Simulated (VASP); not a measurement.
A run of VASP 6.6.1:

The input POSCAR:

```
BP
1.0
    3.2175800203      0.0000000000      0.0000000000
   -1.6087900101      2.7865060363      0.0000000000
    0.0000000000      0.0000000000     21.4000000000
B P
1 1
Direct
    0.3333333333      0.6666666667      0.6673634016
    0.6666666667      0.3333333333      0.6674057617
```

File INCAR.step1:

```
SYSTEM = BP
  PREC = Accurate
  ENCUT = 460
  ISMEAR = 0
  SIGMA = 0.04
  LREAL = .FALSE.
  LASPH = .TRUE.
  NELM = 120
  LDIPOL = .TRUE.
  IDIPOL = 3
  DIPOL = 0.5 0.5 0.667
  NBANDS = 11
  GGA = PE
  ALGO = Normal
  EDIFF = 1E-5
  LWAVE = .TRUE.
  LCHARG = .FALSE.
  GGA_COMPAT = .FALSE.
  NELMDL = -8
```

Contents of INCAR.step2:

```
SYSTEM = BP
  PREC = Accurate
  ENCUT = 460
  EDIFF = 1E-6
  ISMEAR = 0
  SIGMA = 0.04
  LREAL = .FALSE.
  LASPH = .TRUE.
  NELM = 120
  ALGO = Normal
  ISIF = 2
  LWAVE = .FALSE.
  LCHARG = .TRUE.
  LDIPOL = .TRUE.
  IDIPOL = 3
  DIPOL = 0.5 0.5 0.667
  METAGGA = R2SCAN
  LMIXTAU = .TRUE.
  LUSE_VDW = .TRUE.
  IVDW_NL = 2
  BPARAM = 11.95
  CPARAM = 0.0093
  LELF = .TRUE.
  LVHAR = .TRUE.
  LVACPOTAV = .TRUE.
  NBANDS = 11
  ISTART = 1
  GGA_COMPAT = .FALSE.
```

File KPOINTS:

```
regular mesh
0
G
  12 12 1
  0 0 0
```

Potentials or basis: VASP PAW PBE potentials, release 64 (B, P).

Launch:

```sh
$ cat potpaw_PBE.64/B/POTCAR potpaw_PBE.64/P/POTCAR > POTCAR
$ cp INCAR.step1 INCAR
$ mpirun -np 1 vasp_std > vasp.out
$ cp INCAR.step2 INCAR
$ mpirun -np 1 vasp_std > vasp.out
```

Hardware: 1 thread of Intel Xeon 8481C, with other jobs on the host.

Estimate the wall time of this run.

It took 9.8 min on 1 thread of Intel Xeon 8481C, with other jobs on the host, peak memory 0.62 GiB. Counts: k points 19.
